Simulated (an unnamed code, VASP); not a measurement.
## One calculation of SiO2, two programs

INCAR

```
SYSTEM = SiO2
PREC = Accurate
ENCUT = 600
EDIFF = 1E-6
ISMEAR = -1
SIGMA = 0.05
LREAL = .False.
LASPH = .True.
NELM = 60
ALGO = Normal
ISIF = 3
LWAVE = .False.
LCHARG = .False.
GGA = PS
IVDW = 12
IBRION = 2
NSW = 60
EDIFFG = -0.01
```

File KPOINTS:

```
regular mesh
0
Gamma
  7 7 7
  0 0 0
```

File POSCAR:

```
SiO2
1.0
   -2.8378980000      2.8378980000      5.6602100000
    2.8378980000     -2.8378980000      5.6602100000
    2.8378980000      2.8378980000     -5.6602100000
Si O
4 8
Direct
    0.8750000000      0.2636180000      0.8886180000
    0.0136180000      0.6250000000      0.8886180000
    0.7363820000      0.1250000000      0.1113820000
    0.3750000000      0.9863820000      0.1113820000
    0.6337270000      0.1337270000      0.5000000000
    0.4678770000      0.9678770000      0.9357540000
    0.0321230000      0.5321230000      0.0642460000
    0.1162730000      0.1162730000      0.0000000000
    0.8837270000      0.8837270000      0.0000000000
    0.8662730000      0.3662730000      0.5000000000
    0.2821230000      0.7178770000      0.0000000000
    0.7178770000      0.2821230000      0.0000000000
```

input.yaml

```yaml
crystal:
  lattice:
    - [-2.837898, 2.837898, 5.66021]
    - [2.837898, -2.837898, 5.66021]
    - [2.837898, 2.837898, -5.66021]
  atoms:
    - { symbol: Si, position: [0.875, 0.263618, 0.888618] }
    - { symbol: Si, position: [0.013618, 0.625, 0.888618] }
    - { symbol: Si, position: [0.736382, 0.125, 0.111382] }
    - { symbol: Si, position: [0.375, 0.986382, 0.111382] }
    - { symbol: O, position: [0.633727, 0.133727, 0.5] }
    - { symbol: O, position: [0.467877, 0.967877, 0.935754] }
    - { symbol: O, position: [0.032123, 0.532123, 0.064246] }
    - { symbol: O, position: [0.116273, 0.116273, 0.0] }
    - { symbol: O, position: [0.883727, 0.883727, 0.0] }
    - { symbol: O, position: [0.866273, 0.366273, 0.5] }
    - { symbol: O, position: [0.282123, 0.717877, 0.0] }
    - { symbol: O, position: [0.717877, 0.282123, 0.0] }
hamiltonian:
  xc: pbesol
  pseudopotentials: { kind: paw }
  dispersion: d3bj
kpoints:
  mp_grid: { grid: [7, 7, 7] }
scf:
  occupations: { method: fermi_dirac, width: 0.05 }
output:
  forces: true
  stress: true
  eigenvalues: true
  write_density: true
  write_potential: true
  elf: true
  volumetric_format: npy
relax:
  f_tol: 0.01
  max_steps: 40
  cell: { stress_tol: 0.05 }
```

Alike in both runs: task relaxation of cell and atoms; functional PBEsol; dispersion D3(BJ); k mesh 7 × 7 × 7; occupations fermi-dirac, width 0.05 eV; no spin polarisation.

```csv
,VASP,unnamed code
version,VASP 6.6.1,unnamed code
potentials or method,"VASP PAW PBE potentials, release 64 (Si, O)",unnamed-code PAW
plane-wave cutoff (eV),600,420
valence electrons in the cell,64,64
```

```tsv
	VASP	unnamed code	unnamed code less VASP
gap on the k mesh at the Fermi level, each at its own relaxed structure (eV)	4.86	4.88	+0.019
relaxed volume (Å³/atom)	14.61	14.65	+0.044
relaxed length of the cell vector where the two differ most in proportion (Å)	6.867	6.867	-0.0009
```

VASP's potentials were made for PBE, not for PBEsol.

Noted on the unnamed code's run: odd divisions of the mesh miss points on the zone boundary, where band edges often lie, so the gap on the mesh can be too wide; the plane-wave basis is chosen anew once the cell has moved, so the energies of steps on either side of that aren't comparable.

Run times:

- unnamed code: 66 s of wall time on 4 threads of an Arm Neoverse V2, started by `dft run input.yaml --threads 4 --pin off --max-ram 11264MiB --backend cpu --events-out ev --progress --plain --runs-dir out`.

Each time is that of a single run on a shared host, so it is rough. The unnamed code's time covers its whole relaxation, of 8 steps. The unnamed code was a development build. These times show the scale of the cost.
